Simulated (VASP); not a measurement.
Wanted: the native input for a VASP 6.6.1 run.

```
Task                   : single point
Functional             : PBEsol
Potentials or basis    : VASP PAW PBE potentials, release 64 (Ga_d, Sb)
Cutoff                 : 500 eV
k mesh                 : 10 × 10 × 10
Occupations            : gaussian, width 0.1 eV
Spin                   : no spin polarisation
Dipole correction      : no
Further INCAR settings : ALGO = Normal; EDIFF = 1e-06; NBANDS = 16
```

The structure of GaSb lies in POSCAR:

```
GaSb
1.0
    0.0000000000      3.0251137357      3.0740044627
    3.0251137357      0.0000000000      3.0740044627
    3.0251137357      3.0251137357      0.0000000000
Ga Sb
1 1
Direct
    0.0000000000      0.0000000000      0.0000000000
    0.2500000000      0.2500000000      0.2500000000
```

This cell differs from its parent crystal: strained cell.

The input as run:

INCAR

```
SYSTEM = GaSb
ALGO = Normal
EDIFF = 1E-6
ENCUT = 500
GGA = PS
GGA_COMPAT = .False.
ISIF = 2
ISMEAR = 0
LASPH = .True.
LCHARG = .False.
LREAL = .False.
LWAVE = .False.
NBANDS = 16
NELM = 120
PREC = Accurate
SIGMA = 0.1
```

KPOINTS

```
k-points
0
Gamma
  10 10 10
  0 0 0
```

Potentials or basis: VASP PAW PBE potentials, release 64 (Ga_d, Sb).

The run is started by

```console
$ cat potpaw_PBE.64/Ga_d/POTCAR potpaw_PBE.64/Sb/POTCAR > POTCAR
$ mpirun -np 1 vasp_std > vasp.out
```

It gave:

```yaml
Pressure: 0.8 GPa
Band_gap_on_the_k_mesh: 0.08 eV
```

Caveat: the cell differs from its parent crystal (strained cell); semilocal functionals underestimate gaps, and a narrow one can read as zero; the PAW data sets were made with another functional, which shifts forces and pressure a little; spin-orbit coupling is left out, which moves the levels of the heavy elements.

It took 54 s on 1 thread of Intel Xeon 8481C, with other jobs on the host, peak memory 0.24 GiB.
